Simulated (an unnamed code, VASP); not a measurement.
# MgS: VASP beside the unnamed code

```
Mg S
1.0
     6.96763    0.00000    0.00000
     0.00000    6.96763    0.00000
     0.00000    0.00000    6.96763
Mg S
6 6
Direct
  0.50000 0.00000 0.75000
  0.75000 0.50000 0.00000
  0.00000 0.75000 0.50000
  0.50000 0.00000 0.25000
  0.25000 0.50000 0.00000
  0.00000 0.25000 0.50000
  0.00000 0.50000 0.75000
  0.75000 0.00000 0.50000
  0.50000 0.75000 0.00000
  0.00000 0.50000 0.25000
  0.25000 0.00000 0.50000
  0.50000 0.25000 0.00000
```

Alike in both runs: functional PBE; k mesh 4 × 4 × 4; occupations gaussian, width 0.1 eV; no spin polarisation.

The unnamed code relaxed the structure, and its values are those at the end. VASP's run is a single point on that final structure, the one shown.

|  | VASP | unnamed code |
| --- | --- | --- |
| version | VASP 6.6.1 | unnamed code |
| potentials or method | VASP PAW PBE potentials, release 64 (Mg, S) | scalar-relativistic, plane waves, PAW |
| plane-wave cutoff (eV) | 520 | 420 |
| valence electrons in the cell | 48 | 96 |

VASP gave:

- gap on the k mesh at the Fermi level (eV): 3.06
- least direct gap on the mesh (eV): 3.06
- pressure (GPa): 0.2

Q: Which values does the unnamed code return?

A: gap on the k mesh at the Fermi level (eV): 3.06; least direct gap on the mesh (eV): 3.06; pressure (GPa): 0.3.

VASP's potentials hold 48 valence electrons a cell and the unnamed code's 96, so a difference there can come from the potentials and not from the codes.

How long it took:

|  | VASP | unnamed code |
| --- | --- | --- |
| wall time | not given | 54 s |
| run on | 1 core | 1 thread |
| processor | Intel Xeon Platinum 8375C (Ice Lake) | Arm Neoverse V1 |
| launch command | `mpirun -np 1 vasp_std > vasp.out` | `dft run input.yaml --threads 1 --pin off --max-ram 2560MiB --backend cpu --events-out ev --progress --plain --runs-dir out` |

Each time is that of a single run on a shared host, so it is rough. The unnamed code's time covers its whole relaxation, of 4 steps. The unnamed code was a development build.
